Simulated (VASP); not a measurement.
# Lu3AlN4 (F-43m) in VASP: single point with PBE

Aim: the single point of Lu3AlN4 with PBE.

All numbers are computed with VASP 6.6.1; they aren't measurements. Logs are shortened: lines on timing, memory, paths and dates and some standing lists are left out, and cuts for length are marked.

### 1 The cell of the first run

The structure is cubic, space group F-43m (No. 216). Conventional cell: a = 8.748 Å, b = 8.748 Å, c = 8.748 Å, α = 90.00°, β = 90.00°, γ = 90.00°. Lu (site symmetry -43m) has 12 N at 3.65 Å and 8 Lu at 3.79 Å and 6 Al at 4.37 Å within 4.8 Å. Within 4.7 Å of Lu (site symmetry -43m) lie 12 N at 3.61 Å and 4 Al at 3.79 Å and 10 Lu at 3.79 to 4.37 Å. Within 2.7 Å of Lu (site symmetry -43m) lie 4 N at 2.02 Å. Al (site symmetry -43m) has 4 N at 1.77 Å within 2.3 Å. N (site symmetry 3m) has 1 Al at 1.77 Å and 1 Lu at 2.02 Å within 2.3 Å.

The cell was generated, and may not be a known phase.

### 2 Single point, PBE

Contents of INCAR:

```
SYSTEM = Lu3AlN4
PREC = Accurate ; ENCUT = 600
EDIFF = 1E-6 ; ISMEAR = 0
SIGMA = 0.15 ; LREAL = .False.
LASPH = .True. ; NELM = 120
ALGO = Normal ; ISIF = 2
LWAVE = .False. ; LCHARG = .True.
GGA = PE ; LELF = .True.
LVHAR = .True. ; NBANDS = 59
GGA_COMPAT = .False.
```

Contents of KPOINTS:

```
regular mesh
0
Gamma
  3 3 3
  0 0 0
```

Contents of POSCAR:

```
Lu3AlN4
1.0
    0.0000000000      4.3742317649      4.3742317649
    4.3742317649      0.0000000000      4.3742317649
    4.3742317649      4.3742317649      0.0000000000
Lu Al N
3 1 4
Direct
    0.2500000000      0.2500000000      0.2500000000
    0.5000000000      0.5000000000      0.5000000000
    0.0000000000      0.0000000000      0.0000000000
    0.7500000000      0.7500000000      0.7500000000
    0.8666506540      0.8666506540      0.8666506540
    0.8666506540      0.8666506540      0.4000480380
    0.8666506540      0.4000480380      0.8666506540
    0.4000480380      0.8666506540      0.8666506540
```

Potentials or basis: VASP PAW PBE potentials, release 64 (Lu, Al, N).

Command:

```sh
$ cat potpaw_PBE.64/Lu/POTCAR potpaw_PBE.64/Al/POTCAR potpaw_PBE.64/N/POTCAR > POTCAR
$ mpirun -np 1 vasp_std > vasp.out
```

OUTCAR:

```text
SYSTEM = Lu3AlN4
   PREC = Accurate
   ENCUT = 600
   EDIFF = 1E-6
   ISMEAR = 0
   LREAL = .False.
   LASPH = .True.
   NELM = 120
   ISIF = 2
   GGA = PE

 ion  position               nearest neighbor table
   1  0.250  0.250  0.250-   2 3.79   3 3.79   3 3.79   3 3.79   3 3.79   2 3.79   2 3.79   2 3.79

   2  0.500  0.500  0.500-   1 3.79   1 3.79   1 3.79   1 3.79
   3  0.000  0.000  0.000-   6 2.02   7 2.02   8 2.02   5 2.02   1 3.79   1 3.79   1 3.79   1 3.79

   4  0.750  0.750  0.750-   5 1.77   6 1.77   7 1.77   8 1.77
   5  0.867  0.867  0.867-   4 1.77   3 2.02
   6  0.867  0.867  0.400-   4 1.77   3 2.02
   7  0.867  0.400  0.867-   4 1.77   3 2.02
   8  0.400  0.867  0.867-   4 1.77   3 2.02

  LATTYP: Found a face centered cubic cell.
 ALAT       =     8.7484635298

  Lattice vectors:

 A1 = (   0.0000000000,   4.3742317649,   4.3742317649)
 A2 = (   4.3742317649,   0.0000000000,   4.3742317649)
 A3 = (   4.3742317649,   4.3742317649,   0.0000000000)

Analysis of symmetry for initial positions (statically):
=====================================================================
 Subroutine PRICEL returns:
 Original cell was already a primitive cell.

 Routine SETGRP: Setting up the symmetry group for a
 face centered cubic supercell.

 Subroutine GETGRP returns: Found 24 space group operations
 (whereof 24 operations were pure point group operations)
 out of a pool of 48 trial point group operations.

The static configuration has the point symmetry T_d .

Analysis of symmetry for dynamics (positions and initial velocities):
=====================================================================
 Subroutine PRICEL returns:
 Original cell was already a primitive cell.

 Routine SETGRP: Setting up the symmetry group for a
 face centered cubic supercell.

 Subroutine GETGRP returns: Found 24 space group operations
 (whereof 24 operations were pure point group operations)
 out of a pool of 48 trial point group operations.

The dynamic configuration has the point symmetry T_d .

 Subroutine INISYM returns: Found 24 space group operations
 (whereof 24 operations are pure point group operations),
 and found     1 'primitive' translations

----------------------------------------------------------------------------------------

                                     Primitive cell

  volume of cell :     167.3923

  direct lattice vectors                    reciprocal lattice vectors
     0.000000000  4.374231765  4.374231765    -0.114305786  0.114305786  0.114305786
     4.374231765  0.000000000  4.374231765     0.114305786 -0.114305786  0.114305786
     4.374231765  4.374231765  0.000000000     0.114305786  0.114305786 -0.114305786

  length of vectors
     6.186097887  6.186097887  6.186097887     0.197983429  0.197983429  0.197983429

  position of ions in fractional coordinates (direct lattice)
     0.250000000  0.250000000  0.250000000
     0.500000000  0.500000000  0.500000000
     0.000000000  0.000000000  0.000000000
     0.750000000  0.750000000  0.750000000
     0.866650654  0.866650654  0.866650654
     0.866650654  0.866650654  0.400048038
     0.866650654  0.400048038  0.866650654
     0.400048038  0.866650654  0.866650654

  ion indices of the primitive-cell ions
   primitive index   ion index
                 1           1
                 2           2
                 3           3
                 4           4
                 5           5
                 6           6
                 7           7
                 8           8

----------------------------------------------------------------------------------------

 KPOINTS: regular mesh

Automatic generation of k-mesh.
 Grid dimensions read from file:
 generate k-points for:    3    3    3

 Generating k-lattice:

  Cartesian coordinates                     Fractional coordinates (reciprocal lattice)
    -0.038101929  0.038101929  0.038101929     0.333333333  0.000000000  0.000000000
     0.038101929 -0.038101929  0.038101929     0.000000000  0.333333333  0.000000000
     0.038101929  0.038101929 -0.038101929     0.000000000  0.000000000  0.333333333

  Length of vectors
     0.065994476  0.065994476  0.065994476

  Shift w.r.t. Gamma in fractional coordinates (k-lattice)
     0.000000000  0.000000000  0.000000000

 Subroutine IBZKPT returns following result:
 ===========================================

 Found      4 irreducible k-points:

 Following reciprocal coordinates:
            Coordinates               Weight
  0.000000  0.000000  0.000000      1.000000
  0.333333  0.000000  0.000000      8.000000
  0.333333  0.333333  0.000000      6.000000
 -0.333333  0.333333  0.000000     12.000000
   k-points           NKPTS =      4   k-points in BZ     NKDIM =      4   number of bands    NBANDS=     59
   number of dos      NEDOS =    301   number of ions     NIONS =      8
   total plane-waves  NPLWV = 125000
   dimension x,y,z NGX =    50 NGY =   50 NGZ =   50
   dimension x,y,z NGXF=   100 NGYF=  100 NGZF=  100
   ions per type =               3   1   4
   NGX,Y,Z   is equivalent  to a cutoff of  13.44, 13.44, 13.44 a.u.
   NGXF,Y,Z  is equivalent  to a cutoff of  26.87, 26.87, 26.87 a.u.
 SYSTEM =  Lu3AlN4
   PREC   = accura    normal or accurate (medium, high low for compatibility)
   ISTART =      0    job   : 0-new  1-cont  2-samecut
   ICHARG =      2    charge: 1-file 2-atom 10-const
   ISPIN  =      1    spin polarized calculation?
   LNONCOLLINEAR =      F non collinear calculations
   LSORBIT =      F    spin-orbit coupling
   LASPH  =      T    aspherical Exc in radial PAW
   ENCUT  =  600.0 eV  44.10 Ry    6.64 a.u.  12.36 12.36 12.36*2*pi/ulx,y,z
   NELM   =    120;   NELMIN=  2; NELMDL= -5     # of ELM steps
   EDIFF  = 0.1E-05   stopping-criterion for ELM
   LREAL  =      F    real-space projection
   EDIFFG = 0.1E-04   stopping-criterion for IOM
   NSW    =      0    number of steps for IOM
   IBRION =     -1    ionic relax: 0-MD 1-quasi-New 2-CG
   NFREE  =      0    steps in history (QN), initial steepest desc. (CG)
   ISIF   =      2    stress and relaxation
   ISYM   =      2    0-nonsym 1-usesym 2-fastsym
   POTIM  = 0.5000    time-step for ionic-motion
   TEBEG  =    0.0;   TEEND  =   0.0 temperature during run
   PSTRESS=    0.0 pullay stress
   NELECT =      98.0000    total number of electrons
   NUPDOWN=      -1.0000    fix difference up-down
   EMIN   =  10.00;   EMAX   =-10.00  energy-range for DOS
   EFERMI =   0.00;   METHOD = LEGACY
   ISMEAR =     0;   SIGMA  =   0.15  broadening in eV -4-tet -1-fermi 0-gaus
   EFERMI_NEDOS =   21; number of points for ismear=-14 and -15
   IALGO  =     38    algorithm
   IMIX   =      4    mixing-type and parameters
     AMIX     =   0.40;   BMIX     =  1.00
     AMIX_MAG =   1.60;   BMIX_MAG =  1.00
  volume/ion in A,a.u.               =      20.92       141.20
  Fermi-wavevector in a.u.,A,eV,Ry     =   1.369531  2.588038 25.519278  1.875614
  Thomas-Fermi vector in A             =   2.495398
   LORBIT       =      0    0 simple, 1 ext, 2 COOP (PROOUT), +10 PAW based schemes
   GGA     = PE    functional components
   LHFCALC =     F    Hartree Fock is set to
   AEXX    =    0.0000 exact exchange contribution
   IVDW    =     0    specifies the selected vdW correction
   LEPSILON=     F    determine dielectric tensor
   LRPA    =     F    only Hartree local field effects (RPA)
 non-spin polarized calculation
 Gauss-broadening in eV      SIGMA  =   0.15
  energy-cutoff  :      600.00
  volume of cell :      167.39
 maximum number of plane-waves:      5601
 NGX is ok and might be reduce to    50

 number of electron      98.0000001 magnetization

 Free energy of the ion-electron system (eV)
  ---------------------------------------------------
  ext. energy  EPLUGINS =         0.00000000
  ---------------------------------------------------
  free energy    TOTEN  =       -46.50805892 eV

  energy without entropy =      -46.43016762  energy(sigma->0) =      -46.46911327

 E-fermi :   1.5822     XC(G=0):  -9.5735

 val. band max:        1.4942484639   @ k =  -0.3333   0.3333   0.0000
 cond. band min:       1.6147468633   @ k =   0.3333   0.3333   0.0000
 fundamental gap:      0.1204983994
 Fermi energy:         1.5822417245

 k-point     1 :       0.0000    0.0000    0.0000
  band No.  band energies     occupation
      1     -56.8492      2.00000
      2     -56.8077      2.00000
      3     -51.5124      2.00000
      4     -27.4021      2.00000
      5     -27.4021      2.00000
      6     -27.4021      2.00000
[... 51 lines left out ...]
     58       4.3052      0.00000
     59       4.3948      0.00000

 k-point     2 :       0.3333    0.0000    0.0000
  band No.  band energies     occupation
      1     -56.8492      2.00000
      2     -56.8077      2.00000
      3     -51.5124      2.00000
      4     -27.4046      2.00000
      5     -27.4046      2.00000
      6     -27.3998      2.00000
[... 51 lines left out ...]
     58       4.1339      0.00000
     59       4.2971      0.00000

 k-point     3 :       0.3333    0.3333    0.0000
  band No.  band energies     occupation
      1     -56.8492      2.00000
      2     -56.8077      2.00000
      3     -51.5124      2.00000
      4     -27.4072      2.00000
      5     -27.4072      2.00000
      6     -27.3936      2.00000
[... 51 lines left out ...]
     58       4.1214      0.00000
     59       4.1450      0.00000

 k-point     4 :      -0.3333    0.3333    0.0000
  band No.  band energies     occupation
      1     -56.8491      2.00000
      2     -56.8078      2.00000
      3     -51.5124      2.00000
      4     -27.4092      2.00000
      5     -27.4071      2.00000
      6     -27.3916      2.00000
[... 51 lines left out ...]
     58       4.3219      0.00000
     59       4.3755      0.00000

------------------------ aborting loop because EDIFF is reached ----------------------------------------

  FORCE on cell =-STRESS in cart. coord.  units (eV):
  Direction    XX          YY          ZZ          XY          YZ          ZX
  --------------------------------------------------------------------------------------
  -------------------------------------------------------------------------------------
  Total        0.6045353      0.6045353      0.6045353      0.0000000      0.0000000      0.0000000
  in kB        5.7862458      5.7862458      5.7862458      0.0000000      0.0000000      0.0000000
  external PRESSURE =       5.7862458 kB  Pullay stress =       0.0000000 kB

 VOLUME and BASIS-vectors are now :
 -----------------------------------------------------------------------------
  energy-cutoff  :      600.00
  volume of cell :      167.39
      direct lattice vectors                 reciprocal lattice vectors
     0.000000000  4.374231765  4.374231765    -0.114305786  0.114305786  0.114305786
     4.374231765  0.000000000  4.374231765     0.114305786 -0.114305786  0.114305786
     4.374231765  4.374231765  0.000000000     0.114305786  0.114305786 -0.114305786

 POSITION                                       TOTAL-FORCE (eV/Angst)
 -----------------------------------------------------------------------------------
      2.18712      2.18712      2.18712         0.000000      0.000000      0.000000
      4.37423      4.37423      4.37423         0.000000     -0.000000     -0.000000
      0.00000      0.00000      0.00000         0.000000     -0.000000     -0.000000
      6.56135      6.56135      6.56135         0.000000     -0.000000     -0.000000
      7.58186      7.58186      7.58186        -0.091945     -0.091945     -0.091945
      5.54083      5.54083      7.58186         0.091945      0.091945     -0.091945
      5.54083      7.58186      5.54083         0.091945     -0.091945      0.091945
      7.58186      5.54083      5.54083        -0.091945      0.091945      0.091945
 -----------------------------------------------------------------------------------
    total drift:                                0.000002      0.000002      0.000002

  FREE ENERGIE OF THE ION-ELECTRON SYSTEM (eV)
  ---------------------------------------------------
  free  energy   TOTEN  =       -46.5080589185 eV

  energy  without entropy=      -46.4301676171  energy(sigma->0) =      -46.46911327
```

Run time: 2.4 min. Hardware: 1 thread of Intel Xeon (Emerald Rapids), shared host; peak memory 0.37 GiB.

What came out:

* Free energy: -46.5081 eV
* Pressure: 0.6 GPa
* Largest force: 0.159 eV/Å
* Band gap on the k mesh: zero (bands 49 and 50 overlap by 0.33 eV)

Forces in eV/Å, atoms in the order of the input:
```
Lu   0.000  0.000  0.000
Lu   0.000  0.000  0.000
Lu   0.000  0.000  0.000
Al   0.000  0.000  0.000
N   -0.092 -0.092 -0.092
N    0.092  0.092 -0.092
N    0.092 -0.092  0.092
N   -0.092  0.092  0.092
```

Caveat: the k points lie up to 0.41 Å⁻¹ apart; semilocal functionals underestimate gaps, and a narrow one can read as zero; spin-orbit coupling is left out, which moves the levels of the heavy elements.

The gap in the log of VASP goes by the Fermi energy; the results here count the filled bands.